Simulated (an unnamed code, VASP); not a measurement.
## Two plane-wave programs on CdH2O2

File POSCAR:

```
CdH2O2
1.0
    3.5019706953      0.0000000000      0.0000000000
   -1.7509853477      3.0327955854      0.0000000000
    0.0000000000      0.0000000000      4.5691751487
Cd H O
1 2 2
Direct
    0.0000000000      0.0000000000      0.0000000000
    0.6666666667      0.3333333333      0.5468707618
    0.3333333333      0.6666666667      0.4531292382
    0.6666666667      0.3333333333      0.7582064997
    0.3333333333      0.6666666667      0.2417935003
```

INCAR.step1

```
  ALGO = Normal
  EDIFF = 1E-5
  ENCUT = 520
  GGA = PE
  ISIF = 2
  ISMEAR = 0
  KPAR = 4
  LASPH = T
  LCHARG = F
  LREAL = F
  LWAVE = T
  NBANDS = 21
  NELM = 100
  PREC = Accurate
  SIGMA = 0.01
```

File INCAR.step2:

```
  AEXX = 0.25
  ALGO = Normal
  EDIFF = 1E-7
  ENCUT = 520
  GGA = PE
  ISIF = 2
  ISMEAR = 0
  ISTART = 1
  KPAR = 4
  LASPH = T
  LCHARG = F
  LHFCALC = T
  LREAL = F
  LWAVE = F
  NBANDS = 21
  NELM = 100
  PREC = Accurate
  PRECFOCK = Fast
  SIGMA = 0.01
```

The input KPOINTS:

```
k-points
0
Gamma
  6 6 4
```

Input for the unnamed code:

```yaml
crystal:
  lattice:
    - [3.5019706953, 0.0, 0.0]
    - [-1.7509853477, 3.0327955854, 0.0]
    - [0.0, 0.0, 4.5691751487]
  atoms:
    - { symbol: Cd, position: [0.0, 0.0, 0.0] }
    - { symbol: H, position: [0.6666666667, 0.3333333333, 0.5468707618] }
    - { symbol: H, position: [0.3333333333, 0.6666666667, 0.4531292382] }
    - { symbol: O, position: [0.6666666667, 0.3333333333, 0.7582064997] }
    - { symbol: O, position: [0.3333333333, 0.6666666667, 0.2417935003] }
kpoints:
  mp_grid: { grid: [6, 6, 4] }
  band_path:
    path:
      - [0.0, 0.0, 0.0]
      - [0.5, 0.0, 0.0]
      - [0.3333333333, 0.3333333333, 0.0]
      - [0.0, 0.0, 0.5]
      - [0.5, 0.0, 0.5]
      - [0.3333333333, 0.3333333333, 0.5]
      - [0.0, 0.5, 0.0]
    npoints: 1
hamiltonian:
  xc: pbe0
scf:
  occupations: { method: fixed }
  n_extra_bands: 5
output:
  forces: true
  stress: true
  eigenvalues: true
  write_density: true
  write_potential: true
  elf: true
  volumetric_format: npy
```

Alike in both runs: task single point; functional PBE0; k mesh 6 × 6 × 4; no spin polarisation.

|  | VASP | unnamed code |
| --- | --- | --- |
| version | VASP 6.6.1 | unnamed code |
| potentials or method | VASP PAW PBE potentials, release 64 (Cd, H, O) | plane waves, PAW |
| plane-wave cutoff (eV) | 520 | 420 |
| occupations | gaussian, width 0.01 eV | fixed |
| valence electrons in the cell | 26 | 34 |

```csv
,VASP,unnamed code,unnamed code less VASP
gap on the k mesh at the Fermi level (eV),4.14,4.15,+0.007
pressure (GPa),2.2,1.3,-0.92
"traceless stress, the component that is largest in VASP (GPa)",-0.41,-0.86,-0.454
rms of the force components (eV/Å),0.069,0.128,+0.0592
```

Atom by atom the forces differ by 0.063 eV/Å (rms over components). VASP's potentials hold 26 valence electrons a cell and the unnamed code's 34, so a difference there can come from the potentials and not from the codes. The unnamed code's warnings: stress exchange threshold loose, stress scf threshold loose.

Cost of the runs:

- unnamed code: 49 s of wall time on 4 threads of an Arm Neoverse N1, started by `dft run input.yaml --threads 4 --pin off --max-ram 5529MiB --backend cpu --events-out ev --progress --plain --runs-dir out`.

Each run was timed once on a shared host, so it is rough. A run may also have computed things that aren't shown. The unnamed code was a development build.
